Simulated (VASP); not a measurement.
# Be3Cl (R-3c) in VASP: single point with PBE

Aim: the single point of Be3Cl with PBE.

Program: VASP 6.6.1. These are calculated values, not measurements. Logs are shortened: lines on timing, memory, paths and dates and some standing lists are left out, and cuts for length are marked.

### Step 1. The cell of the first run

Symmetry: R-3c, No. 167, trigonal system. The conventional cell has a = 5.392 Å, b = 5.392 Å, c = 11.936 Å, α = 90.00°, β = 90.00°, γ = 120.00°. Within 3.0 Å of Be (site symmetry 2) lie 8 Be at 2.16 to 2.91 Å and 2 Cl at 2.35 Å. Cl (site symmetry -3) has 6 Be at 2.35 Å within 3.1 Å.

The cell was generated, and may not be a known phase.

### Step 2. Single point, PBE

INCAR reads:

```
SYSTEM = Be3Cl
PREC     = Accurate       ! precision mode
ENCUT    = 600            ! plane-wave cutoff, eV
EDIFF    = 1E-6           ! SCF threshold, eV
ISMEAR   = 0              ! smearing method
SIGMA    = 0.2            ! smearing width, eV
LREAL    = .FALSE.        ! projectors in reciprocal space
LASPH    = .TRUE.         ! aspherical terms in the spheres
NELM     = 120            ! most SCF steps
ALGO     = Normal         ! electronic algorithm
ISIF     = 2              ! what is computed and relaxed
LWAVE    = .FALSE.        ! write WAVECAR
LCHARG   = .FALSE.        ! write CHGCAR
GGA      = PE             ! functional
NBANDS   = 23             ! bands
GGA_COMPAT= .FALSE.
```

KPOINTS reads:

```
regular mesh
0
G
  4 4 4
  0 0 0
```

POSCAR reads:

```
Be3Cl
1.0
    2.6958642823      1.5564579677      3.9788045884
   -2.6958642823      1.5564579677      3.9788045884
    0.0000000000     -3.1129159397      3.9788045867
Be Cl
6 2
Direct
    0.7500000000      0.5186000593     -0.0186000593
    0.5186000593     -0.0186000593      0.7500000000
   -0.0186000593      0.7500000000      0.5186000593
    0.2500000000      0.4813999407      1.0186000593
    0.4813999407      1.0186000593      0.2500000000
    1.0186000593      0.2500000000      0.4813999407
    0.0000000000      0.0000000000      0.0000000000
    0.5000000000      0.5000000000      0.5000000000
```

Potentials or basis: VASP PAW PBE potentials, release 64 (Be, Cl).

Run with:

```bash
$ cat potpaw_PBE.64/Be/POTCAR potpaw_PBE.64/Cl/POTCAR > POTCAR
$ mpirun -np 1 vasp_std > vasp.out
```

OUTCAR:

```text
SYSTEM = Be3Cl
   PREC = Accurate
   ENCUT = 600
   EDIFF = 1E-6
   ISMEAR = 0
   LREAL = .FALSE.
   LASPH = .TRUE.
   NELM = 120
   ISIF = 2
   GGA = PE

 ion  position               nearest neighbor table
   1  0.750  0.519  0.981-   2 2.16   3 2.16   7 2.35   8 2.35
   2  0.519  0.981  0.750-   1 2.16   3 2.16   8 2.35   7 2.35
   3  0.981  0.750  0.519-   2 2.16   1 2.16   8 2.35   7 2.35
   4  0.250  0.481  0.019-   5 2.16   6 2.16   7 2.35   8 2.35
   5  0.481  0.019  0.250-   4 2.16   6 2.16   7 2.35   8 2.35
   6  0.019  0.250  0.481-   5 2.16   4 2.16   8 2.35   7 2.35
   7  0.000  0.000  0.000-   1 2.35   4 2.35   2 2.35   5 2.35   3 2.35   6 2.35
   8  0.500  0.500  0.500-   6 2.35   3 2.35   2 2.35   5 2.35   4 2.35   1 2.35

  LATTYP: Found a trigonal (rhomboedric) cell.
 ALAT       =     5.0518443747
 COS(alpha) =     0.4304575247

  Lattice vectors:

 A1 = (   2.6958642823,   1.5564579677,   3.9788045884)
 A2 = (  -2.6958642823,   1.5564579677,   3.9788045884)
 A3 = (   0.0000000000,  -3.1129159397,   3.9788045867)

Analysis of symmetry for initial positions (statically):
=====================================================================
 Subroutine PRICEL returns:
 Original cell was already a primitive cell.

 Routine SETGRP: Setting up the symmetry group for a
 trigonal (rhombohedral) supercell.

 Subroutine GETGRP returns: Found 12 space group operations
 (whereof  6 operations were pure point group operations)
 out of a pool of 12 trial point group operations.

The static configuration has the point symmetry S_6 .
 The point group associated with its full space group is D_3d.

Analysis of symmetry for dynamics (positions and initial velocities):
=====================================================================
 Subroutine PRICEL returns:
 Original cell was already a primitive cell.

 Routine SETGRP: Setting up the symmetry group for a
 trigonal (rhombohedral) supercell.

 Subroutine GETGRP returns: Found 12 space group operations
 (whereof  6 operations were pure point group operations)
 out of a pool of 12 trial point group operations.

The dynamic configuration has the point symmetry S_6 .
 The point group associated with its full space group is D_3d.

 Subroutine INISYM returns: Found 12 space group operations
 (whereof  6 operations are pure point group operations),
 and found     1 'primitive' translations

----------------------------------------------------------------------------------------

                                     Primitive cell

  volume of cell :     100.1704

  direct lattice vectors                    reciprocal lattice vectors
     2.695864282  1.556457968  3.978804588     0.185469277  0.107080737  0.083777257
    -2.695864282  1.556457968  3.978804588    -0.185469277  0.107080737  0.083777257
     0.000000000 -3.112915940  3.978804587     0.000000000 -0.214161474  0.083777257

  length of vectors
     5.051844375  5.051844375  5.051844375     0.229964706  0.229964706  0.229964706

  position of ions in fractional coordinates (direct lattice)
     0.750000000  0.518600059  0.981399941
     0.518600059  0.981399941  0.750000000
     0.981399941  0.750000000  0.518600059
     0.250000000  0.481399941  0.018600059
     0.481399941  0.018600059  0.250000000
     0.018600059  0.250000000  0.481399941
     0.000000000  0.000000000  0.000000000
     0.500000000  0.500000000  0.500000000

  ion indices of the primitive-cell ions
   primitive index   ion index
                 1           1
                 2           2
                 3           3
                 4           4
                 5           5
                 6           6
                 7           7
                 8           8

----------------------------------------------------------------------------------------

 KPOINTS: regular mesh

Automatic generation of k-mesh.
 Grid dimensions read from file:
 generate k-points for:    4    4    4

 Generating k-lattice:

  Cartesian coordinates                     Fractional coordinates (reciprocal lattice)
     0.046367319  0.026770184  0.020944314     0.250000000 -0.000000000 -0.000000000
    -0.046367319  0.026770184  0.020944314    -0.000000000  0.250000000 -0.000000000
     0.000000000 -0.053540369  0.020944314     0.000000000  0.000000000  0.250000000

  Length of vectors
     0.057491176  0.057491176  0.057491176

  Shift w.r.t. Gamma in fractional coordinates (k-lattice)
     0.000000000  0.000000000  0.000000000

 Subroutine IBZKPT returns following result:
 ===========================================

 Found     13 irreducible k-points:

 Following reciprocal coordinates:
            Coordinates               Weight
  0.000000  0.000000  0.000000      1.000000
  0.250000 -0.000000  0.000000      6.000000
  0.500000 -0.000000  0.000000      3.000000
  0.250000  0.250000  0.000000      6.000000
  0.500000  0.250000  0.000000     12.000000
 -0.250000  0.250000  0.000000      6.000000
  0.500000  0.500000  0.000000      3.000000
  0.250000  0.250000  0.250000      2.000000
  0.500000  0.250000  0.250000      6.000000
 -0.250000  0.250000  0.250000      6.000000
  0.500000  0.500000  0.250000      6.000000
 -0.250000  0.500000  0.250000      6.000000
  0.500000  0.500000  0.500000      1.000000
   k-points           NKPTS =     13   k-points in BZ     NKDIM =     13   number of bands    NBANDS=     23
   number of dos      NEDOS =    301   number of ions     NIONS =      8
   total plane-waves  NPLWV =  64000
   dimension x,y,z NGX =    40 NGY =   40 NGZ =   40
   dimension x,y,z NGXF=    80 NGYF=   80 NGZF=   80
   ions per type =               6   2
   NGX,Y,Z   is equivalent  to a cutoff of  13.16, 13.16, 13.16 a.u.
   NGXF,Y,Z  is equivalent  to a cutoff of  26.33, 26.33, 26.33 a.u.
 SYSTEM =  Be3Cl
   PREC   = accura    normal or accurate (medium, high low for compatibility)
   ISTART =      0    job   : 0-new  1-cont  2-samecut
   ICHARG =      2    charge: 1-file 2-atom 10-const
   ISPIN  =      1    spin polarized calculation?
   LNONCOLLINEAR =      F non collinear calculations
   LSORBIT =      F    spin-orbit coupling
   LASPH  =      T    aspherical Exc in radial PAW
   ENCUT  =  600.0 eV  44.10 Ry    6.64 a.u.  10.09 10.09 10.09*2*pi/ulx,y,z
   NELM   =    120;   NELMIN=  2; NELMDL= -5     # of ELM steps
   EDIFF  = 0.1E-05   stopping-criterion for ELM
   LREAL  =      F    real-space projection
   EDIFFG = 0.1E-04   stopping-criterion for IOM
   NSW    =      0    number of steps for IOM
   IBRION =     -1    ionic relax: 0-MD 1-quasi-New 2-CG
   NFREE  =      0    steps in history (QN), initial steepest desc. (CG)
   ISIF   =      2    stress and relaxation
   ISYM   =      2    0-nonsym 1-usesym 2-fastsym
   POTIM  = 0.5000    time-step for ionic-motion
   TEBEG  =    0.0;   TEEND  =   0.0 temperature during run
   PSTRESS=    0.0 pullay stress
   NELECT =      26.0000    total number of electrons
   NUPDOWN=      -1.0000    fix difference up-down
   EMIN   =  10.00;   EMAX   =-10.00  energy-range for DOS
   EFERMI =   0.00;   METHOD = LEGACY
   ISMEAR =     0;   SIGMA  =   0.20  broadening in eV -4-tet -1-fermi 0-gaus
   EFERMI_NEDOS =   21; number of points for ismear=-14 and -15
   IALGO  =     38    algorithm
   IMIX   =      4    mixing-type and parameters
     AMIX     =   0.40;   BMIX     =  1.00
     AMIX_MAG =   1.60;   BMIX_MAG =  1.00
  volume/ion in A,a.u.               =      12.52        84.50
  Fermi-wavevector in a.u.,A,eV,Ry     =   1.044286  1.973415 14.837610  1.090534
  Thomas-Fermi vector in A             =   2.179032
   LORBIT       =      0    0 simple, 1 ext, 2 COOP (PROOUT), +10 PAW based schemes
   GGA     = PE    functional components
   LHFCALC =     F    Hartree Fock is set to
   AEXX    =    0.0000 exact exchange contribution
   IVDW    =     0    specifies the selected vdW correction
   LEPSILON=     F    determine dielectric tensor
   LRPA    =     F    only Hartree local field effects (RPA)
 non-spin polarized calculation
 Gauss-broadening in eV      SIGMA  =   0.20
  energy-cutoff  :      600.00
  volume of cell :      100.17
 maximum number of plane-waves:      3358
   NGX = 21   NGY = 21   NGZ = 21

 number of electron      25.9999998 magnetization

 Free energy of the ion-electron system (eV)
  ---------------------------------------------------
  ext. energy  EPLUGINS =         0.00000000
  ---------------------------------------------------
  free energy    TOTEN  =       -20.49257385 eV

  energy without entropy =      -20.41588928  energy(sigma->0) =      -20.45423156

 E-fermi :   5.7494     XC(G=0):  -9.8627

 val. band max:        5.7278600497   @ k =  -0.2500   0.2500   0.2500
 cond. band min:       5.7846855434   @ k =   0.5000   0.5000   0.2500
 fundamental gap:      0.0568254937
 Fermi energy:         5.7494076778

 k-point     1 :       0.0000    0.0000    0.0000
  band No.  band energies     occupation
      1     -12.8354      2.00000
      2     -12.1115      2.00000
      3      -2.2933      2.00000
      4      -2.2933      2.00000
      5      -1.2552      2.00000
      6      -0.8335      2.00000
[... 15 lines left out ...]
     22      12.4061      0.00000
     23      12.4061      0.00000

 k-point     2 :       0.2500   -0.0000    0.0000
  band No.  band energies     occupation
      1     -12.7283      2.00000
      2     -12.2153      2.00000
      3      -2.3512      2.00000
      4      -2.1702      2.00000
      5      -1.7433      2.00000
      6      -1.3208      2.00000
[... 15 lines left out ...]
     22      12.0646      0.00000
     23      12.7439      0.00000
[... 258 lines left out ...]
     22      10.8030      0.00000
     23      12.2292      0.00000

 k-point    13 :       0.5000    0.5000    0.5000
  band No.  band energies     occupation
      1     -12.4541      2.00000
      2     -12.4541      2.00000
      3      -1.9237      2.00000
      4      -1.9237      2.00000
      5      -1.8703      2.00000
      6      -1.8703      2.00000
[... 15 lines left out ...]
     22      12.7299      0.00000
     23      12.7299      0.00000

------------------------ aborting loop because EDIFF is reached ----------------------------------------

  FORCE on cell =-STRESS in cart. coord.  units (eV):
  Direction    XX          YY          ZZ          XY          YZ          ZX
  --------------------------------------------------------------------------------------
  -------------------------------------------------------------------------------------
  Total        0.1581216      0.1581216      0.4262853      0.0000000     -0.0000000      0.0000000
  in kB        2.5290797      2.5290797      6.8182309      0.0000000     -0.0000000      0.0000000
  external PRESSURE =       3.9587967 kB  Pullay stress =       0.0000000 kB

 VOLUME and BASIS-vectors are now :
 -----------------------------------------------------------------------------
  energy-cutoff  :      600.00
  volume of cell :      100.17
      direct lattice vectors                 reciprocal lattice vectors
     2.695864282  1.556457968  3.978804588     0.185469277  0.107080737  0.083777257
    -2.695864282  1.556457968  3.978804588    -0.185469277  0.107080737  0.083777257
     0.000000000 -3.112915940  3.978804587     0.000000000 -0.214161474  0.083777257

 POSITION                                       TOTAL-FORCE (eV/Angst)
 -----------------------------------------------------------------------------------
      0.62382     -1.08049      8.95231        -0.009221      0.015971      0.000000
     -1.24765     -0.00000      8.95231         0.018442     -0.000000     -0.000000
      0.62382      1.08049      8.95231        -0.009221     -0.015971     -0.000000
     -0.62382      1.08049      2.98410         0.009221     -0.015971     -0.000000
      1.24765     -0.00000      2.98410        -0.018442     -0.000000     -0.000000
     -0.62382     -1.08049      2.98410         0.009221      0.015971      0.000000
      0.00000      0.00000      0.00000        -0.000000     -0.000000      0.000000
      0.00000     -0.00000      5.96821         0.000000     -0.000000      0.000000
 -----------------------------------------------------------------------------------
    total drift:                               -0.000000      0.000000      0.000000

  FREE ENERGIE OF THE ION-ELECTRON SYSTEM (eV)
  ---------------------------------------------------
  free  energy   TOTEN  =       -20.4925738472 eV

  energy  without entropy=      -20.4158892800  energy(sigma->0) =      -20.45423156
```

Wall time 38 s (1 thread of AMD EPYC (Zen 3), shared host); peak memory 0.21 GiB.

What came out:

```yaml
Free_energy: -20.4926 eV
Pressure: 0.4 GPa
Largest_force: 0.018 eV/Å
Band_gap_on_the_k_mesh: zero (bands 13 and 14 overlap by 0.75 eV)
```

Forces in eV/Å, atoms in the order of the input:
```
Be  -0.009  0.016  0.000
Be   0.018  0.000  0.000
Be  -0.009 -0.016  0.000
Be   0.009 -0.016  0.000
Be  -0.018  0.000  0.000
Be   0.009  0.016  0.000
Cl   0.000  0.000  0.000
Cl   0.000  0.000  0.000
```

Levels at points of the mesh, in eV from the Fermi level:
| k point | band 9 | band 10 | band 11 | band 12 | band 13 | band 14 | band 15 | band 16 | band 17 | band 18 |
| --- | --- | --- | --- | --- | --- | --- | --- | --- | --- | --- |
| (0.00, 0.00, 0.00) | -5.85 | -2.83 | -2.66 | -2.66 | -2.34 | -0.32 | -0.32 | 2.92 | 3.77 | 3.77 |
| (0.50, 0.00, 0.00) | -3.53 | -3.53 | -1.15 | -1.15 | 0.07 | 0.07 | 0.82 | 0.82 | 2.81 | 2.81 |
| (0.50, 0.50, 0.00) | -4.78 | -2.78 | -2.63 | 0.17 | 0.43 | 0.72 | 0.95 | 1.84 | 2.04 | 3.06 |
| (0.50, 0.50, 0.50) | -3.34 | -3.34 | -0.23 | -0.23 | -0.23 | -0.23 | 0.78 | 0.78 | 3.69 | 3.69 |

Caveat: the k points lie up to 0.36 Å⁻¹ apart, too coarse for converged energies and pressures of a metal.

The gap in the log of VASP goes by the Fermi energy; the results here count the filled bands.